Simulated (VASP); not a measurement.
# BeH2 (Pmma) in VASP: notebook, part 2 of 2

VASP 6.6.1.

## Step 3: Relaxation of cell and atoms, PBE

The input, INCAR:

```
ALGO = Normal
EDIFF = 1E-6
EDIFFG = -0.01
ENCUT = 600
GGA = PE
IBRION = 2
ISIF = 3
ISMEAR = 0
LASPH = True
LCHARG = False
LREAL = Auto
LWAVE = False
NELM = 80
NSW = 100
PREC = Accurate
SIGMA = 0.02
```

The input, KPOINTS:

```
k-points
0
Gamma
  6 4 4
```

The input, POSCAR:

```
BeH2
1.0
    4.5095217542      0.0000000000      0.0000000000
    0.0000000000      6.3331641323      0.0000000000
    0.0000000000      0.0000000000      7.0108458513
Be H
6 12
Direct
    0.7500000000      0.2855334135      0.1002741110
    0.2500000000      0.7144665865      0.8997258890
    0.2500000000      0.2855334135      0.8997258890
    0.7500000000      0.7144665865      0.1002741110
    0.2500000000      0.0000000000      0.6195990099
    0.7500000000      0.0000000000      0.3804009901
    0.0000000000      0.2074423188      0.0000000000
    0.5000000000      0.2074423188      0.0000000000
    0.7500000000      0.5000000000      0.1555501928
    0.7500000000      0.1982314202      0.2865920448
    0.2500000000      0.5000000000      0.8444498072
    0.5000000000      0.7925576812      0.0000000000
    0.0000000000      0.7925576812      0.0000000000
    0.2500000000      0.8017685798      0.7134079552
    0.2500000000      0.1982314202      0.7134079552
    0.7500000000      0.8017685798      0.2865920448
    0.5000000000      0.0000000000      0.5000000000
    0.0000000000      0.0000000000      0.5000000000
```

Potentials or basis: VASP PAW PBE potentials, release 64 (Be, H).

Command:

```console
cat potpaw_PBE.64/Be/POTCAR potpaw_PBE.64/H/POTCAR > POTCAR
mpirun -np 1 vasp_std > vasp.out
```

OUTCAR:

```text
EDIFF = 1E-6
   EDIFFG = -0.01
   ENCUT = 600
   GGA = PE
   IBRION = 2
   ISIF = 3
   ISMEAR = 0
   LASPH = True
   LREAL = Auto
   NELM = 80
   NSW = 100
   PREC = Accurate

 ion  position               nearest neighbor table
   1  0.750  0.286  0.100-   9 1.41   8 1.42   7 1.42  10 1.42
   2  0.250  0.714  0.900-  11 1.41  12 1.42  13 1.42  14 1.42
   3  0.250  0.286  0.900-  11 1.41   8 1.42   7 1.42  15 1.42
   4  0.750  0.714  0.100-   9 1.41  12 1.42  13 1.42  16 1.42
   5  0.250  0.000  0.620-  17 1.41  18 1.41  14 1.42  15 1.42
   6  0.750  0.000  0.380-  17 1.41  18 1.41  10 1.42  16 1.42
   7  0.000  0.207  0.000-   1 1.42   3 1.42
   8  0.500  0.207  0.000-   1 1.42   3 1.42
   9  0.750  0.500  0.156-   1 1.41   4 1.41
  10  0.750  0.198  0.287-   6 1.42   1 1.42
[... 847 lines left out ...]

 VOLUME and BASIS-vectors are now :
 -----------------------------------------------------------------------------
  energy-cutoff  :      600.00
  volume of cell :      200.23
      direct lattice vectors                 reciprocal lattice vectors
     4.509521754  0.000000000  0.000000000     0.221753005  0.000000000  0.000000000
     0.000000000  6.333164132  0.000000000     0.000000000  0.157898955  0.000000000
     0.000000000  0.000000000  7.010845851     0.000000000  0.000000000  0.142636141

 POSITION                                       TOTAL-FORCE (eV/Angst)
 -----------------------------------------------------------------------------------
      3.38214      1.80833      0.70301         0.000000      0.003826     -0.006519
      1.12738      4.52483      6.30784        -0.000000     -0.003826      0.006519
      1.12738      1.80833      6.30784         0.000000      0.003826      0.006519
      3.38214      4.52483      0.70301        -0.000000     -0.003826     -0.006519
      1.12738      0.00000      4.34391         0.000000     -0.000000     -0.001748
      3.38214      0.00000      2.66693         0.000000     -0.000000      0.001748
[... 10 lines left out ...]
      2.25476      0.00000      3.50542         0.000000     -0.000000     -0.000000
      0.00000      0.00000      3.50542         0.000000     -0.000000     -0.000000
 -----------------------------------------------------------------------------------
    total drift:                                0.000000     -0.000000     -0.000000

  FREE ENERGIE OF THE ION-ELECTRON SYSTEM (eV)
  ---------------------------------------------------
  free  energy   TOTEN  =       -63.5568312730 eV

  energy  without entropy=      -63.5568312730  energy(sigma->0) =      -63.55683127

 reached required accuracy - stopping structural energy minimisation
```

OSZICAR:

```text
N       E                     dE             d eps       ncg     rms          rms(c)
DAV:   1     0.357685962830E+02    0.35769E+02   -0.93220E+03  1584   0.942E+02
DAV:   2    -0.619544175901E+02   -0.97723E+02   -0.94182E+02  1988   0.155E+02
DAV:   3    -0.680907440477E+02   -0.61363E+01   -0.61183E+01  2028   0.414E+01
DAV:   4    -0.681537622229E+02   -0.63018E-01   -0.62993E-01  2290   0.432E+00
DAV:   5    -0.681544441836E+02   -0.68196E-03   -0.68193E-03  2160   0.405E-01    0.120E+01
DAV:   6    -0.650375698064E+02    0.31169E+01   -0.13016E+00  1988   0.488E+00    0.659E+00
DAV:   7    -0.635050188458E+02    0.15326E+01   -0.26284E+00  2050   0.739E+00    0.960E-01
DAV:   8    -0.635565701096E+02   -0.51551E-01   -0.13658E-01  1758   0.163E+00    0.374E-01
DAV:   9    -0.635541993189E+02    0.23708E-02   -0.93052E-03  2116   0.463E-01    0.123E-01
DAV:  10    -0.635568841025E+02   -0.26848E-02   -0.16923E-03  1632   0.247E-01    0.224E-02
DAV:  11    -0.635568590668E+02    0.25036E-04   -0.12176E-04  1824   0.804E-02    0.195E-02
DAV:  12    -0.635568299120E+02    0.29155E-04   -0.70232E-05  1746   0.593E-02    0.375E-03
DAV:  13    -0.635568311367E+02   -0.12247E-05   -0.11236E-05  2226   0.187E-02    0.381E-03
DAV:  14    -0.635568312730E+02   -0.13628E-06   -0.77719E-07  1558   0.564E-03
   1 F= -.63556831E+02 E0= -.63556831E+02  d E =-.635568E+02
```

It took 5.3 min on 1 thread of Oxide Virtual Turin-like, shared host; peak memory 0.36 GiB.

Results:

```
Free energy                  : -63.5568 eV
Pressure after relaxing      : 0.1 GPa
Largest force after relaxing : 0.008 eV/Å
Band gap on the k mesh       : 5.81 eV (least direct gap 5.89 eV)
```

Forces on the atoms (eV/Å):
```
Be   0.000  0.004 -0.007
Be   0.000 -0.004  0.007
Be   0.000  0.004  0.007
Be   0.000 -0.004 -0.007
Be   0.000  0.000 -0.002
Be   0.000  0.000  0.002
H    0.000 -0.006  0.000
H    0.000 -0.006  0.000
H    0.000  0.000 -0.001
H    0.000 -0.001  0.004
H    0.000  0.000  0.001
H    0.000  0.006  0.000
H    0.000  0.006  0.000
H    0.000  0.001 -0.004
H    0.000 -0.001 -0.004
H    0.000  0.001  0.004
H    0.000  0.000  0.000
H    0.000  0.000  0.000
```

Final structure:
```
CELL_PARAMETERS angstrom
4.50952 0.00000 0.00000
0.00000 6.33316 0.00000
0.00000 0.00000 7.01085
ATOMIC_POSITIONS crystal
Be 0.75000 0.28553 0.10027
Be 0.25000 0.71447 0.89973
Be 0.25000 0.28553 0.89973
Be 0.75000 0.71447 0.10027
Be 0.25000 0.00000 0.61960
Be 0.75000 0.00000 0.38040
H 0.00000 0.20744 0.00000
H 0.50000 0.20744 0.00000
H 0.75000 0.50000 0.15555
H 0.75000 0.19823 0.28659
H 0.25000 0.50000 0.84445
H 0.50000 0.79256 0.00000
H 0.00000 0.79256 0.00000
H 0.25000 0.80177 0.71341
H 0.25000 0.19823 0.71341
H 0.75000 0.80177 0.28659
H 0.50000 0.00000 0.50000
H 0.00000 0.00000 0.50000
```

Caveat: the relaxation stopped at its first step, so nothing moved.
